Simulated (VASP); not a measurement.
# Ca (P6/mmm) in VASP: single point with PBE

Aim: the single point of Ca with PBE.

Everything below comes from runs of VASP 6.6.1. Logs are shortened: lines on timing, memory, paths and dates and some standing lists are left out, and cuts for length are marked.

## Step 1: The cell of the first run

It takes space group P6/mmm (No. 191, hexagonal). The conventional cell has a = 3.504 Å, b = 3.504 Å, c = 3.393 Å, α = 90.00°, β = 90.00°, γ = 120.00°. Within 4.5 Å of Ca (site symmetry 6/mmm) lie 8 Ca at 3.39 to 3.50 Å.

This isn't the form of Ca at room conditions, which is fcc.

## Step 2: Single point, PBE (Mg replaced by Ca, lengths x 1.149, strained)

Input file INCAR:

```
SYSTEM = Ca
ALGO = Normal ; EDIFF = 1E-6
ENCUT = 520 ; GGA = PE
ISIF = 2 ; ISMEAR = 0
LASPH = .TRUE. ; LCHARG = .TRUE.
LELF = .TRUE. ; LREAL = .FALSE.
LVHAR = .TRUE. ; LWAVE = .FALSE.
NBANDS = 11 ; NELM = 80
PREC = Accurate ; SIGMA = 0.1
```

Input file KPOINTS:

```
k-points
0
G
  15 15 12
  0 0 0
```

Input file POSCAR:

```
Ca
1.0
    3.5042142648      0.0000000000      0.0000000000
   -1.7521071325      3.0347385736      0.0000000000
    0.0000000000      0.0000000000      3.3929894805
Ca
1
Direct
    0.0000000000      0.0000000000      0.0000000000
```

Potentials or basis: VASP PAW PBE potentials, release 64 (Ca_sv).

Run with:

```sh
$ cat potpaw_PBE.64/Ca_sv/POTCAR > POTCAR
$ mpirun -np 1 vasp_std > vasp.out
```

OUTCAR:

```text
SYSTEM = Ca
   EDIFF = 1E-6
   ENCUT = 520
   GGA = PE
   ISIF = 2
   ISMEAR = 0
   LASPH = .TRUE.
   LREAL = .FALSE.
   NELM = 80
   PREC = Accurate

 ion  position               nearest neighbor table
   1  0.000  0.000  0.000-

  LATTYP: Found a hexagonal cell.
 ALAT       =     3.5042142648
 C/A-ratio  =     0.9682597079

  Lattice vectors:

 A1 = (   3.5042142648,   0.0000000000,   0.0000000000)
 A2 = (  -1.7521071325,   3.0347385736,   0.0000000000)
 A3 = (   0.0000000000,   0.0000000000,   3.3929894805)

Analysis of symmetry for initial positions (statically):
=====================================================================
 Subroutine PRICEL returns:
 Original cell was already a primitive cell.

 Routine SETGRP: Setting up the symmetry group for a
 hexagonal supercell.

 Subroutine GETGRP returns: Found 24 space group operations
 (whereof 24 operations were pure point group operations)
 out of a pool of 24 trial point group operations.

The static configuration has the point symmetry D_6h.

Analysis of symmetry for dynamics (positions and initial velocities):
=====================================================================
 Subroutine PRICEL returns:
 Original cell was already a primitive cell.

 Routine SETGRP: Setting up the symmetry group for a
 hexagonal supercell.

 Subroutine GETGRP returns: Found 24 space group operations
 (whereof 24 operations were pure point group operations)
 out of a pool of 24 trial point group operations.

The dynamic configuration has the point symmetry D_6h.

 Subroutine INISYM returns: Found 24 space group operations
 (whereof 24 operations are pure point group operations),
 and found     1 'primitive' translations

----------------------------------------------------------------------------------------

                                     Primitive cell

  volume of cell :      36.0823

  direct lattice vectors                    reciprocal lattice vectors
     3.504214265  0.000000000  0.000000000     0.285370678  0.164758838  0.000000000
    -1.752107132  3.034738574  0.000000000     0.000000000  0.329517675  0.000000000
     0.000000000  0.000000000  3.392989480     0.000000000  0.000000000  0.294725346

  length of vectors
     3.504214265  3.504214265  3.392989480     0.329517675  0.329517675  0.294725346

  position of ions in fractional coordinates (direct lattice)
     0.000000000  0.000000000  0.000000000

  ion indices of the primitive-cell ions
   primitive index   ion index
                 1           1

----------------------------------------------------------------------------------------

 KPOINTS: k-points

Automatic generation of k-mesh.
 Grid dimensions read from file:
 generate k-points for:   15   15   12

 Generating k-lattice:

  Cartesian coordinates                     Fractional coordinates (reciprocal lattice)
     0.019024712  0.010983923  0.000000000     0.066666667  0.000000000  0.000000000
     0.000000000  0.021967845  0.000000000     0.000000000  0.066666667  0.000000000
     0.000000000  0.000000000  0.024560446     0.000000000  0.000000000  0.083333333

  Length of vectors
     0.021967845  0.021967845  0.024560446

  Shift w.r.t. Gamma in fractional coordinates (k-lattice)
     0.000000000  0.000000000  0.000000000

 Subroutine IBZKPT returns following result:
 ===========================================

 Found    189 irreducible k-points:

 Following reciprocal coordinates:
            Coordinates               Weight
  0.000000  0.000000  0.000000      1.000000
  0.066667 -0.000000  0.000000      6.000000
  0.133333 -0.000000  0.000000      6.000000
  0.200000 -0.000000  0.000000      6.000000
  0.266667 -0.000000  0.000000      6.000000
  0.333333 -0.000000  0.000000      6.000000
[... 16 lines left out ...]
  0.333333  0.200000  0.000000     12.000000
  0.400000  0.200000  0.000000      6.000000
 [... further k-points ...]
   k-points           NKPTS =    189   k-points in BZ     NKDIM =    189   number of bands    NBANDS=     11
   number of dos      NEDOS =    301   number of ions     NIONS =      1
   total plane-waves  NPLWV =  21952
   dimension x,y,z NGX =    28 NGY =   28 NGZ =   28
   dimension x,y,z NGXF=    56 NGYF=   56 NGZF=   56
   ions per type =               1
   NGX,Y,Z   is equivalent  to a cutoff of  13.28, 13.28, 13.72 a.u.
   NGXF,Y,Z  is equivalent  to a cutoff of  26.57, 26.57, 27.44 a.u.
 SYSTEM =  Ca
   PREC   = accura    normal or accurate (medium, high low for compatibility)
   ISTART =      0    job   : 0-new  1-cont  2-samecut
   ICHARG =      2    charge: 1-file 2-atom 10-const
   ISPIN  =      1    spin polarized calculation?
   LNONCOLLINEAR =      F non collinear calculations
   LSORBIT =      F    spin-orbit coupling
   LASPH  =      T    aspherical Exc in radial PAW
   ENCUT  =  520.0 eV  38.22 Ry    6.18 a.u.   6.52  6.52  6.31*2*pi/ulx,y,z
   NELM   =     80;   NELMIN=  2; NELMDL= -5     # of ELM steps
   EDIFF  = 0.1E-05   stopping-criterion for ELM
   LREAL  =      F    real-space projection
   EDIFFG = 0.1E-04   stopping-criterion for IOM
   NSW    =      0    number of steps for IOM
   IBRION =     -1    ionic relax: 0-MD 1-quasi-New 2-CG
   NFREE  =      0    steps in history (QN), initial steepest desc. (CG)
   ISIF   =      2    stress and relaxation
   ISYM   =      2    0-nonsym 1-usesym 2-fastsym
   POTIM  = 0.5000    time-step for ionic-motion
   TEBEG  =    0.0;   TEEND  =   0.0 temperature during run
   PSTRESS=    0.0 pullay stress
   NELECT =      10.0000    total number of electrons
   NUPDOWN=      -1.0000    fix difference up-down
   EMIN   =  10.00;   EMAX   =-10.00  energy-range for DOS
   EFERMI =   0.00;   METHOD = LEGACY
   ISMEAR =     0;   SIGMA  =   0.10  broadening in eV -4-tet -1-fermi 0-gaus
   EFERMI_NEDOS =   21; number of points for ismear=-14 and -15
   IALGO  =     38    algorithm
   IMIX   =      4    mixing-type and parameters
     AMIX     =   0.40;   BMIX     =  1.00
     AMIX_MAG =   1.60;   BMIX_MAG =  1.00
  volume/ion in A,a.u.               =      36.08       243.50
  Fermi-wavevector in a.u.,A,eV,Ry     =   1.067358  2.017014 15.500473  1.139253
  Thomas-Fermi vector in A             =   2.202972
   LORBIT       =      0    0 simple, 1 ext, 2 COOP (PROOUT), +10 PAW based schemes
   GGA     = PE    functional components
   LHFCALC =     F    Hartree Fock is set to
   AEXX    =    0.0000 exact exchange contribution
   IVDW    =     0    specifies the selected vdW correction
   LEPSILON=     F    determine dielectric tensor
   LRPA    =     F    only Hartree local field effects (RPA)
 non-spin polarized calculation
 Gauss-broadening in eV      SIGMA  =   0.10
  energy-cutoff  :      520.00
  volume of cell :       36.08
 maximum number of plane-waves:       998
 NGX is ok and might be reduce to    28

 number of electron      10.0000000 magnetization

 Free energy of the ion-electron system (eV)
  ---------------------------------------------------
  ext. energy  EPLUGINS =         0.00000000
  ---------------------------------------------------
  free energy    TOTEN  =        -1.62975074 eV

  energy without entropy =       -1.62454942  energy(sigma->0) =       -1.62715008

 E-fermi :   2.5727     XC(G=0):  -8.2203

 val. band max:        2.5560990490   @ k =   0.0667   0.0667   0.4167
 cond. band min:       2.5758810687   @ k =   0.4000   0.2000   0.3333
 fundamental gap:      0.0197820197
 Fermi energy:         2.5726757653

 k-point     1 :       0.0000    0.0000    0.0000
  band No.  band energies     occupation
      1     -39.2174      2.00000
      2     -20.0812      2.00000
      3     -20.0812      2.00000
      4     -20.0608      2.00000
      5      -1.6217      2.00000
      6       3.4856      0.00000
      7       5.0838      0.00000
      8       5.0838      0.00000
      9       7.3202      0.00000
     10       7.3202      0.00000
     11      11.6408      0.00000

 k-point     2 :       0.0667   -0.0000    0.0000
  band No.  band energies     occupation
      1     -39.2157      2.00000
      2     -20.0954      2.00000
      3     -20.0844      2.00000
      4     -20.0592      2.00000
      5      -1.5334      2.00000
      6       3.5217      0.00000
      7       4.9642      0.00000
      8       5.1549      0.00000
      9       7.2123      0.00000
     10       7.3066      0.00000
     11      11.8324      0.00000

 k-point     3 :       0.1333   -0.0000    0.0000
  band No.  band energies     occupation
      1     -39.2110      2.00000
      2     -20.1357      2.00000
      3     -20.0935      2.00000
      4     -20.0548      2.00000
      5      -1.2741      2.00000
      6       3.6211      0.00000
      7       4.6517      0.00000
      8       5.3645      0.00000
      9       6.9429      0.00000
     10       7.2683      0.00000
     11      12.3490      0.00000

 k-point     4 :       0.2000   -0.0000    0.0000
  band No.  band energies     occupation
      1     -39.2041      2.00000
      2     -20.1944      2.00000
      3     -20.1068      2.00000
      4     -20.0482      2.00000
      5      -0.8593      2.00000
      6       3.7516      0.00000
      7       4.2480      0.00000
      8       5.7000      0.00000
      9       6.6116      0.00000
     10       7.2127      0.00000
     11      11.8506      0.00000
[... 239 lines left out ...]
 k-point    22 :       0.2667    0.2000    0.0000
  band No.  band energies     occupation
      1     -39.1810      2.00000
      2     -20.3390      2.00000
      3     -20.1982      2.00000
      4     -20.0264      2.00000
      5       1.1371      2.00000
      6       3.0822      0.00000
      7       3.9818      0.00000
      8       5.9972      0.00000
      9       6.7607      0.00000
     10       7.1937      0.00000
     11       9.1062      0.00000

 k-point    23 :       0.3333    0.2000    0.0000
  band No.  band energies     occupation
      1     -39.1772      2.00000
      2     -20.3573      2.00000
      3     -20.2184      2.00000
      4     -20.0228      2.00000
      5       1.7758      2.00000
      6       2.8274      0.00032
      7       3.8455      0.00000
      8       5.9412      0.00000
      9       6.6589      0.00000
     10       7.6072      0.00000
     11       8.5728      0.00000

 k-point    24 :       0.4000    0.2000    0.0000
  band No.  band energies     occupation
      1     -39.1758      2.00000
      2     -20.3635      2.00000
      3     -20.2259      2.00000
      4     -20.0216      2.00000
      5       2.1647      2.00000
      6       2.6207      0.49702
      7       3.7506      0.00000
      8       5.9240      0.00000
      9       6.6212      0.00000
     10       7.8175      0.00000
     11       8.3758      0.00000

 [... further k-points ...]

------------------------ aborting loop because EDIFF is reached ----------------------------------------

  FORCE on cell =-STRESS in cart. coord.  units (eV):
  Direction    XX          YY          ZZ          XY          YZ          ZX
  --------------------------------------------------------------------------------------
  -------------------------------------------------------------------------------------
  Total        1.0606240      1.0606240      0.0353443     -0.0000000      0.0000000      0.0000000
  in kB       47.0953036     47.0953036      1.5694053     -0.0000000      0.0000000      0.0000000
  external PRESSURE =      31.9200042 kB  Pullay stress =       0.0000000 kB

 VOLUME and BASIS-vectors are now :
 -----------------------------------------------------------------------------
  energy-cutoff  :      520.00
  volume of cell :       36.08
      direct lattice vectors                 reciprocal lattice vectors
     3.504214265  0.000000000  0.000000000     0.285370678  0.164758838  0.000000000
    -1.752107132  3.034738574  0.000000000     0.000000000  0.329517675  0.000000000
     0.000000000  0.000000000  3.392989480     0.000000000  0.000000000  0.294725346

 POSITION                                       TOTAL-FORCE (eV/Angst)
 -----------------------------------------------------------------------------------
      0.00000      0.00000      0.00000        -0.000000      0.000000      0.000000
 -----------------------------------------------------------------------------------
    total drift:                               -0.000000     -0.000000     -0.000000

  FREE ENERGIE OF THE ION-ELECTRON SYSTEM (eV)
  ---------------------------------------------------
  free  energy   TOTEN  =        -1.6297507420 eV

  energy  without entropy=       -1.6245494227  energy(sigma->0) =       -1.62715008
```

It took 48 s on 1 thread of Intel Xeon Platinum 8259CL at 2.50GHz (Skylake/Cascade Lake), shared host; peak memory 0.21 GiB.

What came out:

| Property | Result |
| --- | --- |
| Free energy | -1.6298 eV |
| Pressure | 3.2 GPa |
| Band gap on the k mesh | zero (bands 5 and 6 overlap by 1.18 eV) |

Caveat: the cell differs from its parent crystal (Mg replaced by Ca, lengths x 1.149, strained); the cell stands under pressure.
